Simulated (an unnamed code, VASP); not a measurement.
**MoS2: VASP beside the unnamed code**

INCAR

```
SYSTEM = MoS2
  PREC = Accurate
  ENCUT = 520
  EDIFF = 1E-6
  ISMEAR = -1
  SIGMA = 0.15
  LREAL = .False.
  LASPH = .True.
  NELM = 60
  ALGO = Normal
  ISIF = 2
  LWAVE = .False.
  LCHARG = .False.
  GGA = PS
  NBANDS = 20
```

The input KPOINTS:

```
Automatic mesh
0
Gamma
  11 11 11
  0 0 0
```

Contents of POSCAR:

```
MoS2
1.0
    1.5420395840      0.8902971130      5.9473777546
   -1.5420395840      0.8902971130      5.9473777546
    0.0000000000     -1.7805942261      5.9473777546
Mo S
1 2
Direct
    0.0000000000      0.0000000000      0.0000000000
    0.7500000000      0.7500000000      0.7500000000
    0.2500000000      0.2500000000      0.2500000000
```

Input for the unnamed code:

```yaml
crystal:
  lattice:
    - [1.542039583969996, 0.8902971130436524, 5.947377754561826]
    - [-1.542039583969996, 0.8902971130436524, 5.947377754561826]
    - [0.0, -1.7805942260873049, 5.947377754561826]
  atoms:
    - { symbol: Mo, position: [0.0, 0.0, 0.0] }
    - { symbol: S, position: [0.75, 0.75, 0.75] }
    - { symbol: S, position: [0.25, 0.25, 0.25] }
basis:
  ecutwfc: 420.0
kpoints:
  mp_grid:
    grid: [11, 11, 11]
hamiltonian:
  xc: pbesol
scf:
  occupations:
    method: fermi_dirac
    width: 0.15
output:
  stress: true
```

Alike in both runs: task single point; functional PBEsol; k mesh 11 × 11 × 11; occupations fermi-dirac, width 0.15 eV; no spin polarisation.

|  | VASP | unnamed code |
| --- | --- | --- |
| version | VASP 6.6.1 | unnamed code |
| potentials or method | VASP PAW PBE potentials, release 64 (Mo_sv, S), cutoff 520 eV | plane waves, PAW |
| valence electrons in the cell | 26 | 26 |

```tsv
	VASP	unnamed code	unnamed code less VASP
pressure (GPa)	18.7	18.7	+0.02
traceless stress, the component that is largest in VASP (GPa)	4.92	4.90	-0.016
```

VASP's potentials were made for PBE, not for PBEsol.

Run times:

- unnamed code: 6.2 s of wall time on 1 thread of an Arm Neoverse V1.

Each time is that of a single run on a host shared with other jobs, which can slow it. A time includes anything else that the run computed. The unnamed code was a development build. These times show the scale of the cost.
